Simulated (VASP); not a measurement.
A run of VASP 6.6.1:

INCAR

```
SYSTEM = MoC6O6
ALGO = Normal ; EDIFF = 1E-6
ENCUT = 1000 ; GGA = PE
GGA_COMPAT = .False. ; ISIF = 2
ISMEAR = 0 ; ISYM = 0
IVDW = 12 ; LASPH = .True.
LCHARG = .False. ; LREAL = .False.
LWAVE = .False. ; NBANDS = 49
NELM = 120 ; NELMDL = -8
PREC = Accurate ; SIGMA = 0.005
```

KPOINTS

```
k-points
0
Gamma
  1 1 1
  0 0 0
```

File POSCAR:

```
MoC6O6
1.0
   17.4406722897      0.0000000000      0.0000000000
    0.0000000000     17.4326654307      0.0000000000
    0.0000000000      0.0000000000     17.3965302512
Mo C O
1 6 6
Direct
    0.4994986249      0.5000726713      0.4995276207
    0.6173941358      0.5000957772      0.4995673267
    0.3815830434      0.4998744936      0.4997404784
    0.4994796670      0.6180397116      0.4993652151
    0.4996701876      0.3821204012      0.4995809003
    0.4996153808      0.5001760712      0.6177264983
    0.4994477283      0.4999868113      0.3813157920
    0.6833646435      0.5000420305      0.4996796416
    0.3156135096      0.4996970652      0.4999523647
    0.4995464068      0.6840401129      0.4992488153
    0.4998141631      0.3161197104      0.4995805902
    0.4997147027      0.5002186069      0.6838643581
    0.4994534385      0.4999486038      0.3151781829
```

Potentials or basis: VASP PAW PBE potentials, release 64 (Mo_sv, C_h, O_h).

The run is started by

```sh
$ cat potpaw_PBE.64/Mo_sv/POTCAR potpaw_PBE.64/C_h/POTCAR potpaw_PBE.64/O_h/POTCAR > POTCAR
$ mpirun -np 1 vasp_gam > vasp.out
```

Hardware: 1 thread of Intel(R) Xeon(R) Platinum 8488C (Sapphire Rapids), on a shared host.

**Question.** Estimate the wall time of this run.

**Answer.** It took 39 min on 1 thread of Intel(R) Xeon(R) Platinum 8488C (Sapphire Rapids), with other jobs on the host, peak memory 7.8 GiB. Counts: scf iterations 30, k points 1.
